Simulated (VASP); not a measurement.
Wanted: the native input for a VASP 6.6.1 run.

```yaml
Task: single point
Functional: PBE
Potentials_or_basis: VASP PAW PBE potentials, release 64 (Tb_3, Ge_d, O), 4f in core
Cutoff: 600 eV
k_mesh: 8 × 8 × 8
Occupations: gaussian, width 0.1 eV
Spin: no spin polarisation
Dipole_correction: no
Further_INCAR_settings: ALGO = Normal; EDIFF = 1e-06; NBANDS = 48
```

The structure of Tb2GeO lies in POSCAR:

```
Tb2GeO
1.0
   -3.6278100358      3.6278100358      2.9452709106
    3.6278100358     -3.6278100358      2.9452709106
    3.6278100358      3.6278100358     -2.9452709106
Tb Ge O
4 2 2
Direct
    0.6592162842      0.1592162842      0.8184325685
    0.3407837158      0.8407837158      0.1815674315
    0.1592162842      0.3407837158      0.5000000000
    0.8407837158      0.6592162842      0.5000000000
    0.7500000000      0.7500000000      0.0000000000
    0.2500000000      0.2500000000      0.0000000000
    0.7500000000      0.2500000000      0.5000000000
    0.2500000000      0.7500000000      0.5000000000
```

These files were run (other wordings do the same):

INCAR

```
SYSTEM = Tb2GeO
ALGO = Normal
EDIFF = 1E-6
ENCUT = 600
GGA = PE
GGA_COMPAT = .False.
ISIF = 2
ISMEAR = 0
LASPH = .True.
LCHARG = .True.
LELF = .True.
LMAXMIX = 6
LREAL = .False.
LVHAR = .True.
LWAVE = .False.
NBANDS = 48
NELM = 200
PREC = Accurate
SIGMA = 0.1
```

KPOINTS

```
k-points
0
Gamma
  8 8 8
  0 0 0
```

Potentials or basis: VASP PAW PBE potentials, release 64 (Tb_3, Ge_d, O), 4f in core.

The run is started by

```sh
$ cat potpaw_PBE.64/Tb_3/POTCAR potpaw_PBE.64/Ge_d/POTCAR potpaw_PBE.64/O/POTCAR > POTCAR
$ mpirun -np 1 vasp_std > vasp.out
```

Results of the run:

- Pressure: 6.4 GPa
- Largest force: 0.156 eV/Å
- Band gap on the k mesh: zero (bands 38 and 39 overlap by 0.14 eV)

Caveat: the cell stands under pressure; spin-orbit coupling is left out, which moves the levels of the heavy elements; the 4f electrons are frozen in the core, so they carry no moment and show no levels; the run has no spin polarisation.

Wall time 5.5 min on 1 thread of Intel(R) Xeon(R) 6975P-C (Granite Rapids) (shared host), peak memory 0.64 GiB.
